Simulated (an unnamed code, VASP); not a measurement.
## In3GaAs4: VASP beside the unnamed code

INCAR

```
SYSTEM = In3GaAs4
PREC = Accurate ; ENCUT = 500
EDIFF = 1E-6 ; ISMEAR = -1
SIGMA = 0.02 ; LREAL = .False.
LASPH = .True. ; NELM = 200
ALGO = Normal ; ISIF = 2
LWAVE = .False. ; LCHARG = .True.
MAGMOM = 0 0 0 0 0 0 0 0 0 0 0 0 0 0 0 0 0 0 0 0 0 0 0 0 ; LORBIT = 11
LSORBIT = .True. ; GGA_COMPAT = .False.
LORBMOM = .True. ; GGA = PE
LVHAR = .True. ; NBANDS = 90
KPAR = 4
```

Contents of KPOINTS:

```
regular mesh
0
Gamma
  6 6 2
  0 0 0
```

File POSCAR:

```
In3GaAs4
1.0
    4.2370617339      0.0000000000      0.0000000000
    0.0000000000      4.2370617339      0.0000000000
    0.0000000000      0.0000000000     12.0291060044
Ga As In
1 4 3
Direct
    0.0000000000      0.0000000000      0.0000000000
    0.0000000000      0.5000000000      0.1110217118
    0.5000000000      0.0000000000      0.3705680706
    0.0000000000      0.5000000000      0.6294319294
    0.5000000000      0.0000000000      0.8889782882
    0.5000000000      0.5000000000      0.2412264170
    0.0000000000      0.0000000000      0.5000000000
    0.5000000000      0.5000000000      0.7587735830
```

Input for the unnamed code:

```yaml
crystal:
  lattice:
    - [4.2370617339, 0.0, 0.0]
    - [0.0, 4.2370617339, 0.0]
    - [0.0, 0.0, 12.0291060044]
  atoms:
    - { symbol: Ga, position: [0.0, 0.0, 0.0] }
    - { symbol: As, position: [0.0, 0.5, 0.1110217118] }
    - { symbol: In, position: [0.5, 0.5, 0.241226417] }
    - { symbol: As, position: [0.5, 0.0, 0.3705680706] }
    - { symbol: In, position: [0.0, 0.0, 0.5] }
    - { symbol: As, position: [0.0, 0.5, 0.6294319294] }
    - { symbol: In, position: [0.5, 0.5, 0.758773583] }
    - { symbol: As, position: [0.5, 0.0, 0.8889782882] }
kpoints:
  mp_grid: { grid: [6, 6, 2] }
  band_path:
    path:
      - [0.0, 0.0, 0.0]
      - [0.0, 0.5, 0.0]
      - [0.5, 0.5, 0.0]
      - [0.0, 0.0, 0.5]
      - [0.0, 0.5, 0.5]
      - [0.5, 0.5, 0.5]
    npoints: 1
hamiltonian:
  xc: pbe
scf:
  occupations: { method: fermi_dirac, width: 0.02 }
  n_extra_bands: 12
magnetization:
  noncollinear: true
  spin_orbit: true
output:
  forces: true
  stress: true
  eigenvalues: true
```

Alike in both runs: task single point; functional PBE; k mesh 6 × 6 × 2; occupations fermi-dirac, width 0.02 eV; non-collinear spin, spin-orbit coupling.

```csv
,VASP,unnamed code
version,VASP 6.6.1,unnamed code
potentials or method,"VASP PAW PBE potentials, release 64 (Ga_d, As, In_d)","plane waves, PAW"
plane-wave cutoff (eV),500,420
valence electrons in the cell,72,112
```

```csv
,VASP,unnamed code,unnamed code less VASP
pressure (GPa),2.3,2.2,-0.11
```

VASP's potentials hold 72 valence electrons a cell and the unnamed code's 112, so a difference there can come from the potentials and not from the codes.

Cost of the runs:

|  | VASP | unnamed code |
| --- | --- | --- |
| wall time | not given | 85 s |
| run on | 4 cores (one MPI rank each) | 4 threads |
| processor | Intel Xeon Platinum 8259CL (Skylake/Cascade Lake) | Arm Neoverse V2 |
| launch command | `mpirun -np 4 vasp_ncl > vasp.out` | `dft run input.yaml --threads 4 --pin off --max-ram 6451MiB --backend cpu --events-out ev --progress --plain --runs-dir out` |

Each run was timed once on a host shared with other jobs, which can slow it. A time includes anything else that the run computed. The unnamed code was a development build. These times show the scale of the cost.
